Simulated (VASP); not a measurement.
# KI (Fm-3m) in VASP: notebook

Runs on KI. Level: PBE+D3(BJ). Tasks: single point.

Program: VASP 6.6.1. These are calculated values, not measurements. Logs are shortened: lines on timing, memory, paths and dates and some standing lists are left out, and cuts for length are marked.

**1. The cell of the first run**

It takes space group Fm-3m (No. 225, cubic). The conventional cell has a = 7.160 Å, b = 7.160 Å, c = 7.160 Å, α = 90.00°, β = 90.00°, γ = 90.00°. Within 4.7 Å of K (site symmetry m-3m) lie 6 I at 3.58 Å. I (site symmetry m-3m) has 6 K at 3.58 Å within 4.7 Å.

**2. Single point, PBE+D3(BJ)**

Input file INCAR:

```
PREC = Accurate
ENCUT = 500
EDIFF = 1E-6
ISMEAR = 0
SIGMA = 0.05
LREAL = False
LASPH = True
NELM = 120
ALGO = Normal
ISIF = 2
LWAVE = False
LCHARG = False
GGA = PE
IVDW = 12
NBANDS = 15
GGA_COMPAT = False
```

Input file KPOINTS:

```
regular mesh
0
Gamma
  4 4 4
```

Input file POSCAR:

```
KI
1.0
    0.0000000000      3.5800000000      3.5800000000
    3.5800000000      0.0000000000      3.5800000000
    3.5800000000      3.5800000000      0.0000000000
K I
1 1
Direct
    0.0000000000      0.0000000000      0.0000000000
    0.5000000000      0.5000000000      0.5000000000
```

Potentials or basis: VASP PAW PBE potentials, release 64 (K_sv, I).

On the command line:

```bash
$ cat potpaw_PBE.64/K_sv/POTCAR potpaw_PBE.64/I/POTCAR > POTCAR
$ mpirun -np 1 vasp_std > vasp.out
```

OUTCAR:

```text
PREC = Accurate
   ENCUT = 500
   EDIFF = 1E-6
   ISMEAR = 0
   LREAL = False
   LASPH = True
   NELM = 120
   ISIF = 2
   GGA = PE
   IVDW = 12
 IVDW          = 12

 ion  position               nearest neighbor table
   1  0.000  0.000  0.000-   2 3.58   2 3.58   2 3.58   2 3.58   2 3.58   2 3.58
   2  0.500  0.500  0.500-   1 3.58   1 3.58   1 3.58   1 3.58   1 3.58   1 3.58

  LATTYP: Found a face centered cubic cell.
 ALAT       =     7.1600000000

  Lattice vectors:

 A1 = (   0.0000000000,   3.5800000000,   3.5800000000)
 A2 = (   3.5800000000,   0.0000000000,   3.5800000000)
 A3 = (   3.5800000000,   3.5800000000,   0.0000000000)

Analysis of symmetry for initial positions (statically):
=====================================================================
 Subroutine PRICEL returns:
 Original cell was already a primitive cell.

 Routine SETGRP: Setting up the symmetry group for a
 face centered cubic supercell.

 Subroutine GETGRP returns: Found 48 space group operations
 (whereof 48 operations were pure point group operations)
 out of a pool of 48 trial point group operations.

The static configuration has the point symmetry O_h .

Analysis of symmetry for dynamics (positions and initial velocities):
=====================================================================
 Subroutine PRICEL returns:
 Original cell was already a primitive cell.

 Routine SETGRP: Setting up the symmetry group for a
 face centered cubic supercell.

 Subroutine GETGRP returns: Found 48 space group operations
 (whereof 48 operations were pure point group operations)
 out of a pool of 48 trial point group operations.

The dynamic configuration has the point symmetry O_h .

 Subroutine INISYM returns: Found 48 space group operations
 (whereof 48 operations are pure point group operations),
 and found     1 'primitive' translations

----------------------------------------------------------------------------------------

                                     Primitive cell

  volume of cell :      91.7654

  direct lattice vectors                    reciprocal lattice vectors
     0.000000000  3.580000000  3.580000000    -0.139664804  0.139664804  0.139664804
     3.580000000  0.000000000  3.580000000     0.139664804 -0.139664804  0.139664804
     3.580000000  3.580000000  0.000000000     0.139664804  0.139664804 -0.139664804

  length of vectors
     5.062884553  5.062884553  5.062884553     0.241906537  0.241906537  0.241906537

  position of ions in fractional coordinates (direct lattice)
     0.000000000  0.000000000  0.000000000
     0.500000000  0.500000000  0.500000000

  ion indices of the primitive-cell ions
   primitive index   ion index
                 1           1
                 2           2

----------------------------------------------------------------------------------------

 KPOINTS: regular mesh

Automatic generation of k-mesh.
 Grid dimensions read from file:
 generate k-points for:    4    4    4

 Generating k-lattice:

  Cartesian coordinates                     Fractional coordinates (reciprocal lattice)
    -0.034916201  0.034916201  0.034916201     0.250000000  0.000000000  0.000000000
     0.034916201 -0.034916201  0.034916201     0.000000000  0.250000000  0.000000000
     0.034916201  0.034916201 -0.034916201     0.000000000  0.000000000  0.250000000

  Length of vectors
     0.060476634  0.060476634  0.060476634

  Shift w.r.t. Gamma in fractional coordinates (k-lattice)
     0.000000000  0.000000000  0.000000000

 Subroutine IBZKPT returns following result:
 ===========================================

 Found      8 irreducible k-points:

 Following reciprocal coordinates:
            Coordinates               Weight
  0.000000  0.000000  0.000000      1.000000
  0.250000  0.000000  0.000000      8.000000
  0.500000  0.000000  0.000000      4.000000
  0.250000  0.250000  0.000000      6.000000
  0.500000  0.250000  0.000000     24.000000
 -0.250000  0.250000  0.000000     12.000000
  0.500000  0.500000  0.000000      3.000000
 -0.250000  0.500000  0.250000      6.000000
   k-points           NKPTS =      8   k-points in BZ     NKDIM =      8   number of bands    NBANDS=     15
   number of dos      NEDOS =    301   number of ions     NIONS =      2
   total plane-waves  NPLWV =  64000
   dimension x,y,z NGX =    40 NGY =   40 NGZ =   40
   dimension x,y,z NGXF=    80 NGYF=   80 NGZF=   80
   ions per type =               1   1
   NGX,Y,Z   is equivalent  to a cutoff of  13.13, 13.13, 13.13 a.u.
   NGXF,Y,Z  is equivalent  to a cutoff of  26.27, 26.27, 26.27 a.u.
 SYSTEM =  unknown system
   PREC   = accura    normal or accurate (medium, high low for compatibility)
   ISTART =      0    job   : 0-new  1-cont  2-samecut
   ICHARG =      2    charge: 1-file 2-atom 10-const
   ISPIN  =      1    spin polarized calculation?
   LNONCOLLINEAR =      F non collinear calculations
   LSORBIT =      F    spin-orbit coupling
   LASPH  =      T    aspherical Exc in radial PAW
   ENCUT  =  500.0 eV  36.75 Ry    6.06 a.u.   9.23  9.23  9.23*2*pi/ulx,y,z
   NELM   =    120;   NELMIN=  2; NELMDL= -5     # of ELM steps
   EDIFF  = 0.1E-05   stopping-criterion for ELM
   LREAL  =      F    real-space projection
   EDIFFG = 0.1E-04   stopping-criterion for IOM
   NSW    =      0    number of steps for IOM
   IBRION =     -1    ionic relax: 0-MD 1-quasi-New 2-CG
   NFREE  =      0    steps in history (QN), initial steepest desc. (CG)
   ISIF   =      2    stress and relaxation
   ISYM   =      2    0-nonsym 1-usesym 2-fastsym
   POTIM  = 0.5000    time-step for ionic-motion
   TEBEG  =    0.0;   TEEND  =   0.0 temperature during run
   PSTRESS=    0.0 pullay stress
   NELECT =      16.0000    total number of electrons
   NUPDOWN=      -1.0000    fix difference up-down
   EMIN   =  10.00;   EMAX   =-10.00  energy-range for DOS
   EFERMI =   0.00;   METHOD = LEGACY
   ISMEAR =     0;   SIGMA  =   0.05  broadening in eV -4-tet -1-fermi 0-gaus
   EFERMI_NEDOS =   21; number of points for ismear=-14 and -15
   IALGO  =     38    algorithm
   IMIX   =      4    mixing-type and parameters
     AMIX     =   0.40;   BMIX     =  1.00
     AMIX_MAG =   1.60;   BMIX_MAG =  1.00
  volume/ion in A,a.u.               =      45.88       309.63
  Fermi-wavevector in a.u.,A,eV,Ry     =   0.914580  1.728306 11.380688  0.836457
  Thomas-Fermi vector in A             =   2.039223
   LORBIT       =      0    0 simple, 1 ext, 2 COOP (PROOUT), +10 PAW based schemes
   GGA     = PE    functional components
   LHFCALC =     F    Hartree Fock is set to
   AEXX    =    0.0000 exact exchange contribution
   IVDW    =    12    specifies the selected vdW correction
   LEPSILON=     F    determine dielectric tensor
   LRPA    =     F    only Hartree local field effects (RPA)
 non-spin polarized calculation
 Gauss-broadening in eV      SIGMA  =   0.05
  energy-cutoff  :      500.00
  volume of cell :       91.77
 maximum number of plane-waves:      2346
 NGX is ok and might be reduce to    40

 number of electron      16.0000000 magnetization

 Free energy of the ion-electron system (eV)
  ---------------------------------------------------
  ext. energy  EPLUGINS =         0.00000000
  ---------------------------------------------------
  free energy    TOTEN  =        -5.56385310 eV

  energy without entropy =       -5.56385310  energy(sigma->0) =       -5.56385310

 E-fermi :  -0.3141     XC(G=0):  -7.0229

 val. band max:       -0.6156060638   @ k =   0.0000   0.0000   0.0000
 cond. band min:       3.2561748068   @ k =   0.0000   0.0000   0.0000
 fundamental gap:      3.8717808706
 Fermi energy:        -0.3141045014

 k-point     1 :       0.0000    0.0000    0.0000
  band No.  band energies     occupation
      1     -29.1916      2.00000
      2     -12.6741      2.00000
      3     -12.6741      2.00000
      4     -12.6741      2.00000
      5     -11.0601      2.00000
      6      -0.6156      2.00000
      7      -0.6156      2.00000
      8      -0.6156      2.00000
      9       3.2562      0.00000
     10       5.8936      0.00000
     11       5.8936      0.00000
     12       5.8936      0.00000
     13       6.5844      0.00000
     14       6.5844      0.00000
     15       9.1236      0.00000

 k-point     2 :       0.2500    0.0000    0.0000
  band No.  band energies     occupation
      1     -29.1908      2.00000
      2     -12.7348      2.00000
      3     -12.6752      2.00000
      4     -12.6752      2.00000
      5     -10.9431      2.00000
      6      -1.3232      2.00000
      7      -0.7746      2.00000
      8      -0.7746      2.00000
      9       4.3384      0.00000
     10       5.9174      0.00000
     11       6.4780      0.00000
     12       6.4780      0.00000
     13       7.2372      0.00000
     14       7.2372      0.00000
     15       9.5117      0.00000

 k-point     3 :       0.5000    0.0000    0.0000
  band No.  band energies     occupation
      1     -29.1900      2.00000
      2     -12.7893      2.00000
      3     -12.6762      2.00000
      4     -12.6762      2.00000
      5     -10.8304      2.00000
      6      -1.8469      2.00000
      7      -0.9198      2.00000
      8      -0.9198      2.00000
      9       4.8638      0.00000
     10       6.9712      0.00000
     11       7.4458      0.00000
     12       7.4458      0.00000
     13       8.0159      0.00000
     14       8.0159      0.00000
     15       8.4767      0.00000

 k-point     4 :       0.2500    0.2500    0.0000
  band No.  band energies     occupation
      1     -29.1905      2.00000
      2     -12.7186      2.00000
      3     -12.6817      2.00000
      4     -12.6817      2.00000
      5     -10.9495      2.00000
      6      -1.3419      2.00000
      7      -0.8071      2.00000
      8      -0.8071      2.00000
      9       4.5559      0.00000
     10       4.9515      0.00000
     11       6.9574      0.00000
     12       7.2231      0.00000
     13       7.2231      0.00000
     14       7.3723      0.00000
     15       9.3741      0.00000

 k-point     5 :       0.5000    0.2500    0.0000
  band No.  band energies     occupation
      1     -29.1897      2.00000
      2     -12.7448      2.00000
      3     -12.6898      2.00000
      4     -12.6828      2.00000
      5     -10.8805      2.00000
      6      -1.5784      2.00000
      7      -1.1181      2.00000
      8      -0.9405      2.00000
      9       5.0474      0.00000
     10       5.9690      0.00000
     11       6.6197      0.00000
     12       7.5691      0.00000
     13       8.0016      0.00000
     14       8.3815      0.00000
     15       9.0381      0.00000

 k-point     6 :      -0.2500    0.2500    0.0000
  band No.  band energies     occupation
      1     -29.1900      2.00000
      2     -12.7535      2.00000
      3     -12.6910      2.00000
      4     -12.6763      2.00000
      5     -10.8737      2.00000
      6      -1.5704      2.00000
      7      -1.0814      2.00000
      8      -0.9114      2.00000
      9       5.4286      0.00000
     10       5.8836      0.00000
     11       6.5141      0.00000
     12       7.0776      0.00000
     13       7.8947      0.00000
     14       8.1845      0.00000
     15       8.9550      0.00000

 k-point     7 :       0.5000    0.5000    0.0000
  band No.  band energies     occupation
      1     -29.1895      2.00000
      2     -12.7118      2.00000
      3     -12.6894      2.00000
      4     -12.6894      2.00000
      5     -10.9329      2.00000
      6      -1.5525      2.00000
      7      -0.9600      2.00000
      8      -0.9600      2.00000
      9       4.3793      0.00000
     10       5.0570      0.00000
     11       7.4356      0.00000
     12       7.9686      0.00000
     13       7.9934      0.00000
     14       8.8989      0.00000
     15       8.8989      0.00000

 k-point     8 :      -0.2500    0.5000    0.2500
  band No.  band energies     occupation
      1     -29.1894      2.00000
      2     -12.7134      2.00000
      3     -12.7005      2.00000
      4     -12.7005      2.00000
      5     -10.8871      2.00000
      6      -1.2963      2.00000
      7      -1.2963      2.00000
      8      -1.1693      2.00000
      9       5.8275      0.00000
     10       5.8275      0.00000
     11       5.9127      0.00000
     12       7.4194      0.00000
     13       8.1060      0.00000
     14       8.9289      0.00000
     15       9.2310      0.00000

------------------------ aborting loop because EDIFF is reached ----------------------------------------

 Edisp (eV)   -0.43438

 E8    (eV) :    -0.2099

  FORCE on cell =-STRESS in cart. coord.  units (eV):
  Direction    XX          YY          ZZ          XY          YZ          ZX
  --------------------------------------------------------------------------------------
  -------------------------------------------------------------------------------------
  Total      -0.39835    -0.39835    -0.39835     0.00000     0.00000    -0.00000
  in kB      -6.95502    -6.95502    -6.95502     0.00000     0.00000    -0.00000
  external pressure =       -6.96 kB  Pullay stress =        0.00 kB

 VOLUME and BASIS-vectors are now :
 -----------------------------------------------------------------------------
  energy-cutoff  :      500.00
  volume of cell :       91.77
      direct lattice vectors                 reciprocal lattice vectors
     0.000000000  3.580000000  3.580000000    -0.139664804  0.139664804  0.139664804
     3.580000000  0.000000000  3.580000000     0.139664804 -0.139664804  0.139664804
     3.580000000  3.580000000  0.000000000     0.139664804  0.139664804 -0.139664804

 POSITION                                       TOTAL-FORCE (eV/Angst)
 -----------------------------------------------------------------------------------
      0.00000      0.00000      0.00000         0.000000      0.000000      0.000000
      3.58000      3.58000      3.58000        -0.000000     -0.000000     -0.000000
 -----------------------------------------------------------------------------------
    total drift:                                0.000000     -0.000000     -0.000000

  FREE ENERGIE OF THE ION-ELECTRON SYSTEM (eV)
  ---------------------------------------------------
  free  energy   TOTEN  =        -5.9982363638 eV

  energy  without entropy=       -5.9982363638  energy(sigma->0) =       -5.99823636
```

It took 13 s on 1 thread of Intel Xeon (Emerald Rapids), shared host; peak memory 0.24 GiB.

Results:

- Free energy: -5.9982 eV
- Pressure: -0.7 GPa
- Band gap on the k mesh: 3.87 eV
- Dispersion energy per atom: -0.217 eV

Caveat: spin-orbit coupling is left out, which moves the levels of the heavy elements.

**3. Single point, PBE+D3(BJ)**

This run uses another cell than the first one, of 42.94 Å³/atom.

Input file INCAR:

```
SYSTEM = KI
  ALGO = Normal
  EDIFF = 1E-6
  ENCUT = 500
  GGA = PE
  GGA_COMPAT = .False.
  ISIF = 2
  ISMEAR = 0
  IVDW = 12
  LASPH = .True.
  LCHARG = .False.
  LREAL = .False.
  LWAVE = .False.
  NBANDS = 15
  NELM = 120
  PREC = Accurate
  SIGMA = 0.05
```

Input file KPOINTS:

```
k-points
0
Gamma
  4 4 4
  0 0 0
```

Input file POSCAR:

```
KI
1.0
    0.0000000000      3.5017951933      3.5017951933
    3.5017951933      0.0000000000      3.5017951933
    3.5017951933      3.5017951933      0.0000000000
K I
1 1
Direct
    0.0000000000      0.0000000000      0.0000000000
    0.5000000000      0.5000000000      0.5000000000
```

Potentials or basis: VASP PAW PBE potentials, release 64 (K_sv, I).

On the command line:

```bash
$ cat potpaw_PBE.64/K_sv/POTCAR potpaw_PBE.64/I/POTCAR > POTCAR
$ mpirun -np 1 vasp_std > vasp.out
```

Wall time 11 s (1 thread of Intel Xeon (Emerald Rapids), shared host); peak memory 0.21 GiB.

The run converged. Its results:

```
Free energy                : -6.0107 eV
Pressure                   : 0.1 GPa
Band gap on the k mesh     : 4.02 eV
Dispersion energy per atom : -0.234 eV
```

Levels at points of the mesh, in eV from the valence-band top:
```csv
k point,band 6,band 7,band 8,band 9,band 10,band 11
"(0.00, 0.00, 0.00)",0.00,0.00,0.00,4.02,6.48,6.48
"(0.50, 0.00, 0.00)",-1.38,-0.36,-0.36,5.55,7.79,8.20
"(0.50, 0.50, 0.00)",-1.04,-0.38,-0.38,4.89,5.83,8.12
```

Caveat: spin-orbit coupling is left out, which moves the levels of the heavy elements.
